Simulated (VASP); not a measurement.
# Fe (Fm-3m) in VASP: single point with LDA

Aim: the single point of Fe with LDA.

Program: VASP 6.6.1. These are calculated values, not measurements. Logs are shortened: lines on timing, memory, paths and dates and some standing lists are left out, and cuts for length are marked.

## Step 1: The cell of the first run

It takes space group Fm-3m (No. 225, cubic). Conventional cell: a = 3.716 Å, b = 3.716 Å, c = 3.716 Å, α = 90.00°, β = 90.00°, γ = 90.00°. Fe (site symmetry m-3m) has 12 Fe at 2.63 Å within 3.5 Å.

This isn't the form of Fe at room conditions, which is bcc.

## Step 2: Single point, LDA, non-collinear spin, typed start

INCAR

```
SYSTEM = Fe
PREC     = Accurate       ! precision mode
ENCUT    = 540            ! plane-wave cutoff, eV
EDIFF    = 1E-6           ! SCF threshold, eV
ISMEAR   = 0              ! smearing method
SIGMA    = 0.1            ! smearing width, eV
LREAL    = .False.        ! projectors in reciprocal space
LASPH    = .True.         ! aspherical terms in the spheres
NELM     = 300            ! most SCF steps
ALGO     = All            ! electronic algorithm
ISIF     = 2              ! what is computed and relaxed
LWAVE    = .False.        ! write WAVECAR
LCHARG   = .False.        ! write CHGCAR
LNONCOLLINEAR= .True.         ! non-collinear magnetism
MAGMOM   = 0.637 -0.326 0.546 -0.606 -1.366 0.129 -1.285 -0.412 -1.338 -1.228 -0.209 -1.157 ! initial moments
LORBIT   = 11             ! projections on sites
LMAXMIX  = 4              ! l up to which the mixer works
NBANDS   = 46             ! bands
GGA_COMPAT= .False.      
ISEARCH  = 1            
KPAR     = 4
```

KPOINTS

```
regular mesh
0
Gamma
  3 3 3
  0 0 0
```

POSCAR

```
Fe
1.0
    3.7159170000      0.0000000000      0.0000000000
    0.0000000000      3.7159170000      0.0000000000
    0.0000000000      0.0000000000      3.7159170000
Fe
4
Direct
    0.0000000000      0.0000000000      0.0000000000
    0.0000000000      0.5000000000      0.5000000000
    0.5000000000      0.0000000000      0.5000000000
    0.5000000000      0.5000000000      0.0000000000
```

Potentials or basis: VASP PAW LDA potentials, release 64 (Fe).

Command:

```
cat potpaw_LDA.64/Fe/POTCAR > POTCAR
mpirun -np 4 vasp_ncl > vasp.out
```

OUTCAR:

```text
SYSTEM = Fe
   PREC = Accurate
   ENCUT = 540
   EDIFF = 1E-6
   ISMEAR = 0
   LREAL = .False.
   LASPH = .True.
   NELM = 300
   ISIF = 2
   LNONCOLLINEAR = .True.
   LORBIT = 11

 ion  position               nearest neighbor table
   1  0.000  0.000  0.000-   2 2.63   3 2.63   4 2.63   2 2.63   3 2.63   2 2.63   4 2.63   2 2.63
                             3 2.63   4 2.63   3 2.63   4 2.63
   2  0.000  0.500  0.500-   1 2.63   3 2.63   4 2.63   1 2.63   4 2.63   1 2.63   3 2.63   1 2.63
                             3 2.63   4 2.63   4 2.63   3 2.63
   3  0.500  0.000  0.500-   1 2.63   2 2.63   4 2.63   1 2.63   4 2.63   2 2.63   4 2.63   4 2.63
                             1 2.63   2 2.63   1 2.63   2 2.63
   4  0.500  0.500  0.000-   1 2.63   2 2.63   3 2.63   2 2.63   3 2.63   1 2.63   3 2.63   3 2.63
                             1 2.63   2 2.63   2 2.63   1 2.63

  LATTYP: Found a simple cubic cell.
 ALAT       =     3.7159170000

  Lattice vectors:

 A1 = (   3.7159170000,   0.0000000000,   0.0000000000)
 A2 = (   0.0000000000,   3.7159170000,   0.0000000000)
 A3 = (   0.0000000000,   0.0000000000,   3.7159170000)

Analysis of symmetry for initial positions (statically):
=====================================================================
 Subroutine PRICEL returns following result:

  LATTYP: Found a face centered cubic cell.
 ALAT       =     3.7159170000

  Lattice vectors:

 A1 = (   1.8579585000,  -1.8579585000,   0.0000000000)
 A2 = (   1.8579585000,   0.0000000000,   1.8579585000)
 A3 = (   0.0000000000,  -1.8579585000,   1.8579585000)

   4 primitive cells build up your supercell.

 Routine SETGRP: Setting up the symmetry group for a
 simple cubic supercell.

 Subroutine GETGRP returns: Found 48 space group operations
 (whereof 48 operations were pure point group operations)
 out of a pool of 48 trial point group operations.

The static configuration has the point symmetry O_h .

Analysis of symmetry for dynamics (positions and initial velocities):
=====================================================================
 Subroutine PRICEL returns following result:

  LATTYP: Found a face centered cubic cell.
 ALAT       =     3.7159170000

  Lattice vectors:

 A1 = (   1.8579585000,  -1.8579585000,   0.0000000000)
 A2 = (   1.8579585000,   0.0000000000,   1.8579585000)
 A3 = (   0.0000000000,  -1.8579585000,   1.8579585000)

   4 primitive cells build up your supercell.

 Routine SETGRP: Setting up the symmetry group for a
 simple cubic supercell.

 Subroutine GETGRP returns: Found 48 space group operations
 (whereof 48 operations were pure point group operations)
 out of a pool of 48 trial point group operations.

The dynamic configuration has the point symmetry O_h .

Analysis of structural, dynamic, and magnetic symmetry:
=====================================================================
 Subroutine PRICEL returns:
 Original cell was already a primitive cell.

 Routine SETGRP: Setting up the symmetry group for a
 simple cubic supercell.

 Subroutine GETGRP returns: Found  2 space group operations
 (whereof  2 operations were pure point group operations)
 out of a pool of 48 trial point group operations.

The overall configuration has the point symmetry S_2 .

 Subroutine INISYM returns: Found  2 space group operations
 (whereof  2 operations are pure point group operations),
 and found     1 'primitive' translations

----------------------------------------------------------------------------------------

                                     Primitive cell

  volume of cell :      51.3095

  direct lattice vectors                    reciprocal lattice vectors
     3.715917000  0.000000000  0.000000000     0.269112577  0.000000000  0.000000000
     0.000000000  3.715917000  0.000000000     0.000000000  0.269112577  0.000000000
     0.000000000  0.000000000  3.715917000     0.000000000  0.000000000  0.269112577

  length of vectors
     3.715917000  3.715917000  3.715917000     0.269112577  0.269112577  0.269112577

[... 53 lines left out ...]
 -0.333333 -0.333333  0.333333      2.000000
  0.333333 -0.333333  0.333333      2.000000
   k-points           NKPTS =     14   k-points in BZ     NKDIM =     14   number of bands    NBANDS=     46
   number of dos      NEDOS =    301   number of ions     NIONS =      4
   total plane-waves  NPLWV =  21952
   dimension x,y,z NGX =    28 NGY =   28 NGZ =   28
   dimension x,y,z NGXF=    56 NGYF=   56 NGZF=   56
   ions per type =               4
   NGX,Y,Z   is equivalent  to a cutoff of  12.53, 12.53, 12.53 a.u.
   NGXF,Y,Z  is equivalent  to a cutoff of  25.05, 25.05, 25.05 a.u.
 SYSTEM =  Fe
   PREC   = accura    normal or accurate (medium, high low for compatibility)
   ISTART =      0    job   : 0-new  1-cont  2-samecut
   ICHARG =      2    charge: 1-file 2-atom 10-const
   ISPIN  =      1    spin polarized calculation?
   LNONCOLLINEAR =      T non collinear calculations
   LSORBIT =      F    spin-orbit coupling
   LASPH  =      T    aspherical Exc in radial PAW
   ENCUT  =  540.0 eV  39.69 Ry    6.30 a.u.   7.04  7.04  7.04*2*pi/ulx,y,z
   NELM   =    300;   NELMIN=  2; NELMDL= -5     # of ELM steps
   EDIFF  = 0.1E-05   stopping-criterion for ELM
   LREAL  =      F    real-space projection
   EDIFFG = 0.1E-04   stopping-criterion for IOM
   NSW    =      0    number of steps for IOM
   IBRION =     -1    ionic relax: 0-MD 1-quasi-New 2-CG
   NFREE  =      0    steps in history (QN), initial steepest desc. (CG)
   ISIF   =      2    stress and relaxation
   ISYM   =      2    0-nonsym 1-usesym 2-fastsym
   POTIM  = 0.5000    time-step for ionic-motion
   TEBEG  =    0.0;   TEEND  =   0.0 temperature during run
   PSTRESS=    0.0 pullay stress
   NELECT =      32.0000    total number of electrons
   NUPDOWN=      -1.0000    fix difference up-down
   EMIN   =  10.00;   EMAX   =-10.00  energy-range for DOS
   EFERMI =   0.00;   METHOD = LEGACY
   ISMEAR =     0;   SIGMA  =   0.10  broadening in eV -4-tet -1-fermi 0-gaus
   EFERMI_NEDOS =   21; number of points for ismear=-14 and -15
   IALGO  =     58    algorithm
   IMIX   =      4    mixing-type and parameters
     AMIX     =   0.40;   BMIX     =  1.00
     AMIX_MAG =   1.60;   BMIX_MAG =  1.00
  volume/ion in A,a.u.               =      12.83        86.56
  Fermi-wavevector in a.u.,A,eV,Ry     =   1.398703  2.643165 26.618028  1.956370
  Thomas-Fermi vector in A             =   2.521835
   LORBIT       =     11    0 simple, 1 ext, 2 COOP (PROOUT), +10 PAW based schemes
   GGA     = CA    functional components
   LHFCALC =     F    Hartree Fock is set to
   AEXX    =    0.0000 exact exchange contribution
   IVDW    =     0    specifies the selected vdW correction
   LEPSILON=     F    determine dielectric tensor
   LRPA    =     F    only Hartree local field effects (RPA)
 Gauss-broadening in eV      SIGMA  =   0.10
  energy-cutoff  :      540.00
  volume of cell :       51.31
 maximum number of plane-waves:      2956
   NGX = 15   NGY = 15   NGZ = 15

 number of electron      32.0000045 magnetization      -2.8534940     -9.7985286     -2.2152586

 Free energy of the ion-electron system (eV)
  ---------------------------------------------------
  ext. energy  EPLUGINS =         0.00000000
  ---------------------------------------------------
  free energy    TOTEN  =       -35.41967196 eV

  energy without entropy =      -35.40217825  energy(sigma->0) =      -35.41092511

 E-fermi :   4.6352     XC(G=0): -12.7352

 val. band max:        4.6015763507   @ k =   0.0000   0.0000   0.0000
 cond. band min:       4.7219650151   @ k =   0.3333   0.0000   0.3333
 fundamental gap:      0.1203886644
 Fermi energy:         4.6352165643

 k-point     1 :       0.0000    0.0000    0.0000
  band No.  band energies     occupation
      1      -3.3761      1.00000
      2      -2.9512      1.00000
      3       0.0829      1.00000
      4       0.0832      1.00000
      5       0.0836      1.00000
      6       0.6673      1.00000
[... 647 lines left out ...]
     43       6.7623      0.00000
     44       6.7644      0.00000
 [bands above 44 left out]

------------------------ aborting loop because EDIFF is reached ----------------------------------------

  FORCE on cell =-STRESS in cart. coord.  units (eV):
  Direction    XX          YY          ZZ          XY          YZ          ZX
  --------------------------------------------------------------------------------------
  -------------------------------------------------------------------------------------
  Total       -7.7359829     -7.7362165     -7.7365641      0.0000447      0.0000111      0.0000202
  in kB     -241.5616949   -241.5689897   -241.5798427      0.0013971      0.0003452      0.0006300
  external PRESSURE =    -241.5701758 kB  Pullay stress =       0.0000000 kB

 VOLUME and BASIS-vectors are now :
 -----------------------------------------------------------------------------
  energy-cutoff  :      540.00
  volume of cell :       51.31
      direct lattice vectors                 reciprocal lattice vectors
     3.715917000  0.000000000  0.000000000     0.269112577  0.000000000  0.000000000
     0.000000000  3.715917000  0.000000000     0.000000000  0.269112577  0.000000000
     0.000000000  0.000000000  3.715917000     0.000000000  0.000000000  0.269112577

 POSITION                                       TOTAL-FORCE (eV/Angst)
 -----------------------------------------------------------------------------------
      0.00000      0.00000      0.00000         0.000000      0.000000      0.000000
      0.00000      1.85796      1.85796         0.000000      0.000000      0.000000
      1.85796      0.00000      1.85796         0.000000      0.000000      0.000000
      1.85796      1.85796      0.00000         0.000000      0.000000      0.000000
 -----------------------------------------------------------------------------------
    total drift:                                0.000000      0.000000      0.000000

  FREE ENERGIE OF THE ION-ELECTRON SYSTEM (eV)
  ---------------------------------------------------
  free  energy   TOTEN  =       -35.4196719627 eV

  energy  without entropy=      -35.4021782619  energy(sigma->0) =      -35.41092511

 total charge

# of ion       s       p       d       tot
------------------------------------------
    1        0.451   0.449   6.157   7.057
    2        0.451   0.449   6.157   7.057
    3        0.451   0.449   6.157   7.057
    4        0.451   0.449   6.157   7.057
--------------------------------------------------
tot          1.804   1.796  24.628  28.228

 magnetization (x)

# of ion       s       p       d       tot
------------------------------------------
    1        0.005   0.012  -0.724  -0.707
    2        0.004   0.012  -0.726  -0.710
    3        0.004   0.012  -0.725  -0.709
    4        0.004   0.012  -0.726  -0.709
--------------------------------------------------
tot          0.018   0.049  -2.902  -2.835

 magnetization (y)

# of ion       s       p       d       tot
------------------------------------------
    1        0.015   0.042  -2.491  -2.433
    2        0.015   0.042  -2.491  -2.434
    3        0.015   0.042  -2.491  -2.434
    4        0.015   0.042  -2.491  -2.434
--------------------------------------------------
tot          0.062   0.168  -9.964  -9.734

 magnetization (z)

# of ion       s       p       d       tot
------------------------------------------
    1        0.003   0.009  -0.566  -0.553
    2        0.004   0.010  -0.562  -0.549
    3        0.003   0.010  -0.562  -0.549
    4        0.004   0.010  -0.562  -0.549
--------------------------------------------------
tot          0.014   0.038  -2.253  -2.201
```

It took 3.1 min on 4 MPI ranks of AMD EPYC 7R13 (Zen 3), shared host; peak memory 0.26 GiB.

Results:

```
Free energy                                           : -35.4197 eV
Pressure                                              : -24.2 GPa
Band gap on the k mesh                                : zero (bands 32 and 33 overlap by 1.22 eV)
Net moment                                            : 10.44 μB per cell
Valence electrons inside the program's atomic spheres : Fe 7.06
```

Moments on the atoms (μB; x, y, z):
```
Fe  -0.71 -2.43 -0.55
Fe  -0.71 -2.43 -0.55
Fe  -0.71 -2.43 -0.55
Fe  -0.71 -2.43 -0.55
```

Caveat: the k points lie up to 0.56 Å⁻¹ apart, too coarse for converged energies and pressures of a metal.

The gap in the log of VASP goes by the Fermi energy; the results here count the filled bands.